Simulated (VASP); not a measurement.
Here is a VASP 6.6.1 calculation.

The input INCAR:

```
SYSTEM = Rh
ALGO = Normal
EDIFF = 1E-6
ENCUT = 500
GGA = PS
GGA_COMPAT = .False.
ISIF = 2
ISMEAR = -1
LASPH = .True.
LCHARG = .True.
LELF = .True.
LREAL = .False.
LVHAR = .True.
LWAVE = .False.
NBANDS = 14
NELM = 120
PREC = Accurate
SIGMA = 0.08
```

KPOINTS

```
k-points
0
Gamma
  18 18 18
  0 0 0
```

File POSCAR:

```
Rh
1.0
    0.0000000000      1.8115708869      1.8115708869
    1.8115708869      0.0000000000      1.8115708869
    1.8115708869      1.8115708869      0.0000000000
Rh
1
Direct
    0.0000000000      0.0000000000      0.0000000000
```

Potentials or basis: VASP PAW PBE potentials, release 64 (Rh_pv).

Command:

```sh
$ cat potpaw_PBE.64/Rh_pv/POTCAR > POTCAR
$ mpirun -np 1 vasp_std > vasp.out
```

Q: What does it give for the band gap on the k mesh?

A: Zero (an odd number of electrons rules out a gap without spin polarisation).

Q: What does it give for the pressure?

A: 52.0 GPa.

Caveat: the cell stands under pressure; the PAW data sets were made with another functional, which shifts forces and pressure a little.

The PBEsol single point behind this took 28 s of wall time on one MPI rank of Intel Xeon 8481C. The host was shared, so the time is rough.
